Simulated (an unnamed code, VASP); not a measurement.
# One calculation of MgSe, two programs

The input INCAR:

```
SYSTEM = MgSe
ALGO = Normal ; EDIFF = 1E-6
ENCUT = 600 ; GGA = PS
GGA_COMPAT = .FALSE. ; ISIF = 2
ISMEAR = 0 ; LASPH = .TRUE.
LCHARG = .TRUE. ; LELF = .TRUE.
LREAL = .FALSE. ; LVHAR = .TRUE.
LWAVE = .FALSE. ; NBANDS = 16
NELM = 120 ; PREC = Accurate
SIGMA = 0.02
```

The input KPOINTS:

```
k-points
0
G
  8 6 6
  0 0 0
```

The input POSCAR:

```
MgSe
1.0
    4.1000012079      0.0000000000      0.0000000000
    0.0000000000      5.7982773853      0.0000000000
    0.0000000000      0.0000000000      4.3005873090
Mg Se
2 2
Direct
    0.0000000000     -0.0051101994     -0.0000050500
    0.5000000000      0.4948898006      0.4999949500
    0.5000000000      0.2551101994     -0.0000050500
    0.0000000000      0.7551101994      0.4999949500
```

Input for the unnamed code:

```yaml
crystal:
  lattice:
    - [4.1000012079, 0.0, 0.0]
    - [0.0, 5.7982773853, 0.0]
    - [0.0, 0.0, 4.300587309]
  atoms:
    - { symbol: Mg, position: [0.0, -0.0051101994, -5.05e-06] }
    - { symbol: Se, position: [0.5, 0.2551101994, -5.05e-06] }
    - { symbol: Mg, position: [0.5, 0.4948898006, 0.49999495] }
    - { symbol: Se, position: [0.0, 0.7551101994, 0.49999495] }
basis:
  ecutwfc: 420
kpoints:
  mp_grid: { grid: [8, 6, 6] }
  band_path:
    path:
      - [[0.0, 0.0, 0.0], [0.0, 1.0, 0.0], [-0.25000001, 1.0, 0.0]]
      - [[-0.74999999, 0.0, 0.0], [0.0, 0.0, 0.0], [0.0, 0.0, 0.77506008]]
      - [[0.0, 1.0, 0.22493992], [0.0, 1.0, 0.0]]
      - [[0.0, 0.0, 0.0], [-0.5, 0.5, 0.0], [-0.5, 0.5, 0.5], [0.0, 0.5, 0.5], [0.0, 0.0, 0.0], [-0.5, 0.0, 0.5], [-0.5, 0.5, 0.5]]
    npoints: 10
hamiltonian:
  xc: pbesol
  pseudopotentials: { kind: paw, paw: { folder: soft_1 } }
scf:
  occupations: { method: gaussian, width: 0.02 }
  n_extra_bands: 8
output:
  forces: true
  stress: true
  eigenvalues: true
```

Alike in both runs: task single point; functional PBEsol; k mesh 8 × 6 × 6; occupations gaussian, width 0.02 eV; no spin polarisation.

|  | VASP | unnamed code |
| --- | --- | --- |
| version | VASP 6.6.1 | unnamed code |
| potentials or method | VASP PAW PBE potentials, release 64 (Mg, Se), cutoff 600 eV | scalar-relativistic, plane waves, PAW |
| valence electrons in the cell | 16 | 52 |

```tsv
	VASP	unnamed code	unnamed code less VASP
gap on the k mesh at the Fermi level (eV)	2.46	2.46	-0.002
least direct gap on the mesh (eV)	2.46	2.46	-0.002
pressure (GPa)	1.1	1.1	0.00
```

VASP's potentials were made for PBE, not for PBEsol, and the unnamed code warns of the same on its side. VASP's potentials hold 16 valence electrons a cell and the unnamed code's 52, so a difference there can come from the potentials and not from the codes.

Cost of the runs:

|  | unnamed code | VASP |
| --- | --- | --- |
| wall time | 5.3 s | not given |
| run on | 4 threads | 1 core |
| processor | Intel Xeon 6975P-C (Granite Rapids) | Intel Xeon 6975P-C (Granite Rapids) |
| launch command | `dft run input.yaml --threads 4 --pin off --max-ram 10240MiB --backend cpu --events-out ev --progress --plain --runs-dir out` | `mpirun -np 1 vasp_std > vasp.out` |

Each time is that of a single run on a host shared with other jobs, which can slow it. A run may also have computed things that aren't shown. The unnamed code was a development build.
